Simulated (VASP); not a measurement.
Runs of VASP 6.6.1 on Hg. Symmetry: P6_3/mmc, No. 194, hexagonal system. Conventional cell: a = 3.462 Å, b = 3.462 Å, c = 5.488 Å, α = 90.00°, β = 90.00°, γ = 120.00°. Within 4.5 Å of Hg (site symmetry -6m2) lie 12 Hg at 3.39 to 3.46 Å. 

```csv
level,spin,U,k mesh,smearing,LDAUTYPE,hund's J,gap on the mesh (eV),pressure (GPa),moment (μB)
PBEsol,off,-,6 × 6 × 4,gaussian 0.1 eV,-,-,none,-2.1,-
PBE,"collinear, zero start",-,6 × 6 × 4,gaussian 0.1 eV,-,-,none,(a),0.00
PBE+U,off,"Hg d U = 5.1 eV, J = 0.55 eV",6 × 6 × 4,gaussian 0.1 eV,1,0.55,none,1.5,-
PBE+U,off,Hg d U = 0.9 eV,6 × 6 × 4,methfessel-paxton 0.136057 eV,-,-,none,1.4,-
PBE,collinear,-,3 × 3 × 2,gaussian 0.1 eV,-,-,none,1.5,0.00
```

Alike in all rows: task single point; potentials or basis VASP PAW PBE potentials, release 64 (Hg); cell as given; cutoff (eV) 500.

Question: Fill in the values left out.

Answer: (a) 1.3.

Caveats: some runs use coarse meshes; spin-orbit coupling is left out, which moves the levels of the heavy elements; U without spin polarisation on a metal has little footing (at least some runs); the U is typed as a test and isn't derived for this compound (at least some runs); the PAW data sets were made with another functional, which shifts forces and pressure a little (at least some runs).

A k mesh can miss the band edges, and the runs leave out spin-orbit coupling on Hg.

A gap of «none» marks levels without a gap at the run's occupations.

Wall times with 2 atoms in the input: PBEsol single point, 26 s; PBE+U single point (2 runs), 25 to 28 s each; PBE single point (2 runs), 33 to 59 s each. They ran on one MPI rank of Intel Xeon Platinum 8259CL (Skylake/Cascade Lake). Launch command: `mpirun -np 1 vasp_std > vasp.out`. The times give a sense of scale, and aren't a controlled comparison. The hosts were shared with other jobs, which can slow a run.
